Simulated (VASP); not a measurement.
Set up this calculation in VASP 6.6.1, as the native input.

```
Task                   : single point
Functional             : LDA
Potentials or basis    : VASP PAW LDA potentials, release 64 (As, Zr_sv, Zn)
Cutoff                 : 520 eV
k mesh                 : 6 × 6 × 6
Occupations            : fermi-dirac, width 0.1 eV
Spin                   : non-collinear spin, zero start, spin-orbit coupling
Starting moments       : [[0.0, 0.0, 0.0], [0.0, 0.0, 0.0], [0.0, 0.0, 0.0], [0.0, 0.0, 0.0], [0.0, 0.0, 0.0], [0.0, 0.0, 0.0]] μB
Dipole correction      : no
Further INCAR settings : ALGO = Normal; EDIFF = 1e-07; NBANDS = 60
```

The structure of ZrZnAs4 lies in POSCAR:

```
ZrZnAs4
1.0
    0.0000000000      3.8036816632      3.8036816632
    3.8036816632      0.0000000000      3.8036816632
    3.8036816632      3.8036816632      0.0000000000
As Zr Zn
4 1 1
Direct
    0.6250509471      0.6250509471      0.6250509471
    0.1248471588      0.6250509471      0.6250509471
    0.6250509471      0.6250509471      0.1248471588
    0.6250509471      0.1248471588      0.6250509471
    0.0000000000      0.0000000000      0.0000000000
    0.2500000000      0.2500000000      0.2500000000
```

The input as run:

INCAR

```
ALGO = Normal
EDIFF = 1E-7
ENCUT = 520
GGA_COMPAT = False
ISIF = 2
ISMEAR = -1
LASPH = True
LCHARG = False
LMAXMIX = 4
LORBIT = 11
LORBMOM = True
LREAL = False
LSORBIT = True
LWAVE = False
MAGMOM = 0 0 0 0 0 0 0 0 0 0 0 0 0 0 0 0 0 0
NBANDS = 60
NELM = 150
PREC = Accurate
SIGMA = 0.1
```

KPOINTS

```
k-points
0
Gamma
  6 6 6
```

Potentials or basis: VASP PAW LDA potentials, release 64 (As, Zr_sv, Zn).

The run is started by

```sh
$ cat potpaw_LDA.64/As/POTCAR potpaw_LDA.64/Zr_sv/POTCAR potpaw_LDA.64/Zn/POTCAR > POTCAR
$ mpirun -np 1 vasp_ncl > vasp.out
```

It gave:

| Property | Result |
| --- | --- |
| Pressure | 0.4 GPa |
| Net moment | 0.00 μB per cell |
| Valence electrons inside the program's atomic spheres | As 2.75; Zr 9.67; Zn 10.69 |

It took 8.3 min on 1 thread of Intel(R) Xeon(R) Platinum 8259CL CPU @ 2.50GHz (Skylake/Cascade Lake), with other jobs on the host, peak memory 0.52 GiB.
